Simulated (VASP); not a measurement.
## Cr: relaxation of shape and atoms at fixed volume with PBEsol

The system is Cr.

```
Cr
1.0
     2.40744    0.00000    0.00000
    -1.20372    2.08490    0.00000
     0.00000    0.00000    4.30100
Cr
2
Cartesian
  0.0000 1.3899 1.0752
  1.2037 0.6950 3.2257
```

This isn't the form of Cr at room conditions, which is bcc.

| Item | Value |
| --- | --- |
| Program | VASP 6.6.1 |
| Task | relaxation of shape and atoms at fixed volume |
| Functional | PBEsol |
| Potentials or basis | VASP PAW PBE potentials, release 64 (Cr_pv) |
| Cutoff | 600 eV |
| k mesh | 18 × 18 × 10 |
| Occupations | gaussian, width 0.1 eV |
| Spin | no spin polarisation |
| Dipole correction | no |
| Further INCAR settings | ALGO = Fast; EDIFF = 1e-07; IBRION = 2; EDIFFG = -0.01; NSW = 50; ISIF = 4 |

The energy gained by relaxing is 0.0 meV/atom. The ionic steps are 3, the pressure after relaxing is 17.5 GPa and the band gap on the k mesh is zero (bands 12 and 13 overlap by 1.45 eV).

Final structure:
```
CELL_PARAMETERS angstrom
2.40912 0.00000 0.00000
-1.20456 2.08636 0.00000
0.00000 0.00000 4.29499
ATOMIC_POSITIONS crystal
Cr 0.33333 0.66667 0.25000
Cr 0.66667 0.33333 0.75000
```

Levels at points of the mesh, in eV from the Fermi level:
```tsv
k point	band 8	band 9	band 10	band 11	band 12	band 13	band 14	band 15	band 16
(0.00, 0.00, 0.00)	-4.43	-1.36	-0.44	-0.44	-0.08	-0.05	-0.05	1.17	1.17
(0.50, 0.00, 0.00)	-3.91	-3.82	-1.07	-0.55	-0.29	-0.24	2.62	3.21	3.36
(0.00, 0.00, 0.50)	-5.82	-1.79	-1.79	-0.41	-0.41	-0.41	-0.41	2.03	2.03
(0.50, 0.00, 0.50)	-4.42	-2.83	-2.83	1.03	1.03	1.51	1.51	3.29	3.29
```

Wall time 2.8 min on 1 thread of Intel(R) Xeon(R) Platinum 8488C (Sapphire Rapids), on a shared host, peak memory 0.2 GiB.

Caveat: the PAW data sets were made with another functional, which shifts forces and pressure a little; the run has no spin polarisation. Spin polarisation is off, so any magnetic state and its effect on volume and gap are missing.
